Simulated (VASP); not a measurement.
# Ta (Fm-3m) in VASP: further runs

Ta is run at these levels: PBE, revPBE; tasks: single point.

All numbers are computed with VASP 6.6.1; they aren't measurements. Logs are shortened: lines on timing, memory, paths and dates and some standing lists are left out, and cuts for length are marked.

### 1 The cell of the first run

Symmetry: Fm-3m, No. 225, cubic system. Conventional cell: a = 4.223 Å, b = 4.223 Å, c = 4.223 Å, α = 90.00°, β = 90.00°, γ = 90.00°. Within 3.9 Å of Ta (site symmetry m-3m) lie 12 Ta at 2.99 Å.

This isn't the form of Ta at room conditions, which is bcc.

### 2 Single point, PBE

INCAR reads:

```
PREC = Accurate ; ENCUT = 500
EDIFF = 1E-6 ; ISMEAR = -1
SIGMA = 0.05 ; LREAL = False
LASPH = True ; NELM = 120
ALGO = Normal ; ISIF = 2
LWAVE = False ; LCHARG = False
GGA = PE ; ISYM = 0
NBANDS = 12 ; GGA_COMPAT = False
```

KPOINTS reads:

```
Automatic mesh
0
Gamma
  14 14 14
```

POSCAR reads:

```
Ta
1.0
    0.0000000061      2.1113233341      2.1113233485
    2.1113233527      0.0000000123      2.1113233422
    2.1113233546      2.1113233298      0.0000000105
Ta
1
Direct
    0.0000000000      0.0000000000      0.0000000000
```

Potentials or basis: VASP PAW PBE potentials, release 64 (Ta_pv).

The run is started by

```
> cat potpaw_PBE.64/Ta_pv/POTCAR > POTCAR
> mpirun -np 1 vasp_std > vasp.out
```

OUTCAR:

```text
PREC = Accurate
   ENCUT = 500
   EDIFF = 1E-6
   ISMEAR = -1
   LREAL = False
   LASPH = True
   NELM = 120
   ISIF = 2
   GGA = PE
   ISYM = 0

 ion  position               nearest neighbor table
   1  0.000  0.000  0.000-

IMPORTANT INFORMATION: All symmetrisations will be switched off!
NOSYMM: (Re-)initialisation of all symmetry stuff for point group C_1.

----------------------------------------------------------------------------------------

                                     Primitive cell

  volume of cell :      18.8232

  direct lattice vectors                    reciprocal lattice vectors
     0.000000006  2.111323334  2.111323349    -0.236818298  0.236818299  0.236818297
     2.111323353  0.000000012  2.111323342     0.236818297 -0.236818301  0.236818299
     2.111323355  2.111323330  0.000000010     0.236818297  0.236818300 -0.236818299

  length of vectors
     2.985862104  2.985862113  2.985862105     0.410181324  0.410181326  0.410181325

  position of ions in fractional coordinates (direct lattice)
     0.000000000  0.000000000  0.000000000

  ion indices of the primitive-cell ions
   primitive index   ion index
                 1           1

----------------------------------------------------------------------------------------

 KPOINTS: Automatic mesh

Automatic generation of k-mesh.
 Grid dimensions read from file:
 generate k-points for:   14   14   14

 Generating k-lattice:

  Cartesian coordinates                     Fractional coordinates (reciprocal lattice)
    -0.016915593  0.016915593  0.016915593     0.071428571 -0.000000000 -0.000000000
     0.016915593 -0.016915593  0.016915593     0.000000000  0.071428571  0.000000000
     0.016915593  0.016915593 -0.016915593     0.000000000 -0.000000000  0.071428571

  Length of vectors
     0.029298666  0.029298666  0.029298666

  Shift w.r.t. Gamma in fractional coordinates (k-lattice)
     0.000000000  0.000000000  0.000000000

 Subroutine IBZKPT returns following result:
 ===========================================

 Found   1376 irreducible k-points:

 Following reciprocal coordinates:
            Coordinates               Weight
  0.000000  0.000000  0.000000      1.000000
  0.071429 -0.000000  0.000000      2.000000
  0.000000  0.071429 -0.000000      2.000000
  0.000000  0.000000  0.071429      2.000000
  0.071429  0.071429  0.071429      2.000000
  0.142857 -0.000000 -0.000000      2.000000
[... 16 lines left out ...]
 -0.000000  0.428571 -0.000000      2.000000
  0.000000  0.000000  0.428571      2.000000
 [... further k-points ...]
[... 20 lines left out ...]
   EDIFFG = 0.1E-04   stopping-criterion for IOM
   NSW    =      0    number of steps for IOM
   IBRION =     -1    ionic relax: 0-MD 1-quasi-New 2-CG
   NFREE  =      0    steps in history (QN), initial steepest desc. (CG)
   ISIF   =      2    stress and relaxation
   ISYM   =      0    0-nonsym 1-usesym 2-fastsym
   POTIM  = 0.5000    time-step for ionic-motion
   TEBEG  =    0.0;   TEEND  =   0.0 temperature during run
   PSTRESS=    0.0 pullay stress
   NELECT =      11.0000    total number of electrons
   NUPDOWN=      -1.0000    fix difference up-down
   EMIN   =  10.00;   EMAX   =-10.00  energy-range for DOS
   EFERMI =   0.00;   METHOD = LEGACY
   ISMEAR =    -1;   SIGMA  =   0.05  broadening in eV -4-tet -1-fermi 0-gaus
   EFERMI_NEDOS =   21; number of points for ismear=-14 and -15
   IALGO  =     38    algorithm
   IMIX   =      4    mixing-type and parameters
     AMIX     =   0.40;   BMIX     =  1.00
     AMIX_MAG =   1.60;   BMIX_MAG =  1.00
  volume/ion in A,a.u.               =      18.82       127.03
  Fermi-wavevector in a.u.,A,eV,Ry     =   1.368698  2.586464 25.488261  1.873334
  Thomas-Fermi vector in A             =   2.494639
   LORBIT       =      0    0 simple, 1 ext, 2 COOP (PROOUT), +10 PAW based schemes
   GGA     = PE    functional components
   LHFCALC =     F    Hartree Fock is set to
   AEXX    =    0.0000 exact exchange contribution
   IVDW    =     0    specifies the selected vdW correction
   LEPSILON=     F    determine dielectric tensor
   LRPA    =     F    only Hartree local field effects (RPA)
 non-spin polarized calculation
  energy-cutoff  :      500.00
  volume of cell :       18.82
 maximum number of plane-waves:       531
 NGX is ok and might be reduce to    24
   NGX = 11   NGY = 11   NGZ = 11

 number of electron      11.0000001 magnetization

 Free energy of the ion-electron system (eV)
  ---------------------------------------------------
  ext. energy  EPLUGINS =         0.00000000
  ---------------------------------------------------
  free energy    TOTEN  =       -11.57761302 eV

  energy without entropy =      -11.56782110  energy(sigma->0) =      -11.57271706

 E-fermi :   5.5116     XC(G=0): -12.3975

 val. band max:        5.4984762306   @ k =  -0.0714   0.0714  -0.0000
 cond. band min:       5.5319076350   @ k =   0.2143   0.5000   0.5000
 fundamental gap:      0.0334314045
 Fermi energy:         5.5115636324

 k-point     1 :       0.0000    0.0000    0.0000
  band No.  band energies     occupation
      1     -28.1327      2.00000
      2     -28.1327      2.00000
      3     -28.1327      2.00000
      4      -2.6137      2.00000
      5       5.9519      0.00030
      6       5.9519      0.00030
      7       5.9519      0.00030
      8       8.9394      0.00000
      9       8.9394      0.00000
     10      17.9588      0.00000
     11      19.6306      0.00000
     12      22.8043      0.00000
[... 331 lines left out ...]
 k-point    24 :       0.0000    0.0000    0.4286
  band No.  band energies     occupation
      1     -29.0915      2.00000
      2     -28.2605      2.00000
      3     -28.2605      2.00000
      4       0.8335      2.00000
      5       5.8018      0.00601
      6       5.8018      0.00601
      7       5.8022      0.00597
      8      10.9366      0.00000
      9      10.9366      0.00000
     10      15.8172      0.00000
     11      18.0966      0.00000
     12      19.6372      0.00000

 [... further k-points ...]
[... 5 lines left out ...]
  --------------------------------------------------------------------------------------
  -------------------------------------------------------------------------------------
  Total        0.0023307      0.0023435      0.0023396      0.0000003     -0.0000007      0.0000062
  in kB        0.1983861      0.1994686      0.1991377      0.0000257     -0.0000564      0.0005287
  external PRESSURE =       0.1989974 kB  Pullay stress =       0.0000000 kB

 VOLUME and BASIS-vectors are now :
 -----------------------------------------------------------------------------
  energy-cutoff  :      500.00
  volume of cell :       18.82
      direct lattice vectors                 reciprocal lattice vectors
     0.000000006  2.111323334  2.111323349    -0.236818298  0.236818299  0.236818297
     2.111323353  0.000000012  2.111323342     0.236818297 -0.236818301  0.236818299
     2.111323355  2.111323330  0.000000010     0.236818297  0.236818300 -0.236818299

 POSITION                                       TOTAL-FORCE (eV/Angst)
 -----------------------------------------------------------------------------------
      0.00000      0.00000      0.00000        -0.000000     -0.000000     -0.000000
 -----------------------------------------------------------------------------------
    total drift:                               -0.000000     -0.000000     -0.000000

  FREE ENERGIE OF THE ION-ELECTRON SYSTEM (eV)
  ---------------------------------------------------
  free  energy   TOTEN  =       -11.5776130245 eV

  energy  without entropy=      -11.5678211008  energy(sigma->0) =      -11.57271706
```

It took 2.6 min on 1 thread of Intel Xeon 8481C, shared host; peak memory 0.4 GiB.

What came out:

- Free energy: -11.5776 eV
- Pressure: 0.0 GPa
- Band gap on the k mesh: zero (an odd number of electrons rules out a gap without spin polarisation)

Caveat: spin-orbit coupling is left out, which moves the levels of the heavy elements.

### 3 Single point, revPBE

This run uses another cell than the first one, of 18.45 Å³/atom.

INCAR reads:

```
SYSTEM = Ta
  PREC = Accurate
  ENCUT = 500
  EDIFF = 1E-6
  ISMEAR = -1
  SIGMA = 0.05
  LREAL = .FALSE.
  LASPH = .TRUE.
  NELM = 120
  ALGO = Normal
  ISIF = 2
  LWAVE = .FALSE.
  LCHARG = .FALSE.
  GGA = RE
  NBANDS = 12
  GGA_COMPAT = .FALSE.
```

KPOINTS reads:

```
Automatic mesh
0
G
  14 14 14
  0 0 0
```

POSCAR reads:

```
Ta
1.0
    0.0000000000      2.0971529810      2.0971529810
    2.0971529810      0.0000000000      2.0971529810
    2.0971529810      2.0971529810      0.0000000000
Ta
1
Direct
    0.0000000000      0.0000000000      0.0000000000
```

Potentials or basis: VASP PAW PBE potentials, release 64 (Ta_pv).

The run is started by

```
> cat potpaw_PBE.64/Ta_pv/POTCAR > POTCAR
> mpirun -np 1 vasp_std > vasp.out
```

Run time: 11 s. Hardware: 1 thread of Intel Xeon (Emerald Rapids), shared host; peak memory 0.15 GiB.

It converged, with:

```
Free energy            : -11.1765 eV
Pressure               : 6.5 GPa
Band gap on the k mesh : zero (an odd number of electrons rules out a gap without spin polarisation)
```

Levels at points of the mesh, in eV from the Fermi level:
| k point | band 1 | band 2 | band 3 | band 4 | band 5 | band 6 | band 7 | band 8 | band 9 | band 10 |
| --- | --- | --- | --- | --- | --- | --- | --- | --- | --- | --- |
| (0.00, 0.00, 0.00) | -33.60 | -33.60 | -33.60 | -8.22 | 0.44 | 0.44 | 0.44 | 3.52 | 3.52 | 12.47 |
| (0.50, 0.00, 0.00) | -34.67 | -33.74 | -33.74 | -4.70 | 0.21 | 0.21 | 0.70 | 5.90 | 5.90 | 10.27 |
| (0.50, 0.50, 0.00) | -34.60 | -33.98 | -33.98 | -4.49 | -3.44 | 2.95 | 5.90 | 6.61 | 6.61 | 11.20 |

Caveat: the cell stands under pressure; the PAW data sets were made with another functional, which shifts forces and pressure a little; spin-orbit coupling is left out, which moves the levels of the heavy elements.

The gap in the log of VASP goes by the Fermi energy; the results here count the filled bands.